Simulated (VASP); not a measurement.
Set up this calculation in VASP 6.6.1, as the native input.

```
Task                   : single point
Functional             : PBEsol
Potentials or basis    : VASP PAW PBE potentials, release 64 (Cr_sv, O)
Cutoff                 : 700 eV
k mesh                 : 12 × 12 × 12
Occupations            : gaussian, width 0.1 eV
Spin                   : no spin polarisation
Dipole correction      : no
Further INCAR settings : ALGO = Normal; EDIFF = 1e-06; NBANDS = 20
```

The structure of CrO2 lies in POSCAR:

```
CrO2
1.0
    1.2937806441      0.7469646032      5.3068861760
   -1.2937806441      0.7469646032      5.3068861760
    0.0000000000     -1.4939292064      5.3068861760
Cr O
1 2
Direct
    0.0006784620      0.0006784620      0.0006784620
    0.4061473754      0.4061473754      0.4061473754
    0.2618741626      0.2618741626      0.2618741626
```

One way to write it, as run:

INCAR

```
SYSTEM = CrO2
PREC     = Accurate       ! precision mode
ENCUT    = 700            ! plane-wave cutoff, eV
EDIFF    = 1E-6           ! SCF threshold, eV
ISMEAR   = 0              ! smearing method
SIGMA    = 0.1            ! smearing width, eV
LREAL    = .False.        ! projectors in reciprocal space
LASPH    = .True.         ! aspherical terms in the spheres
NELM     = 120            ! most SCF steps
ALGO     = Normal         ! electronic algorithm
ISIF     = 2              ! what is computed and relaxed
LWAVE    = .False.        ! write WAVECAR
LCHARG   = .False.        ! write CHGCAR
GGA      = PS             ! functional
NBANDS   = 20             ! bands
GGA_COMPAT= .False.
```

KPOINTS

```
regular mesh
0
Gamma
  12 12 12
  0 0 0
```

Potentials or basis: VASP PAW PBE potentials, release 64 (Cr_sv, O).

Command:

```console
$ cat potpaw_PBE.64/Cr_sv/POTCAR potpaw_PBE.64/O/POTCAR > POTCAR
$ mpirun -np 1 vasp_std > vasp.out
```

It gave:

```
Pressure               : 0.2 GPa
Largest force          : 0.027 eV/Å
Band gap on the k mesh : 0.27 eV (least direct gap 1.52 eV)
```

Caveat: the PAW data sets were made with another functional, which shifts forces and pressure a little; the run has no spin polarisation.

Run time: 6 min on 1 thread of Intel(R) Xeon(R) 6975P-C (Granite Rapids), with other jobs on the host, peak memory 0.43 GiB.
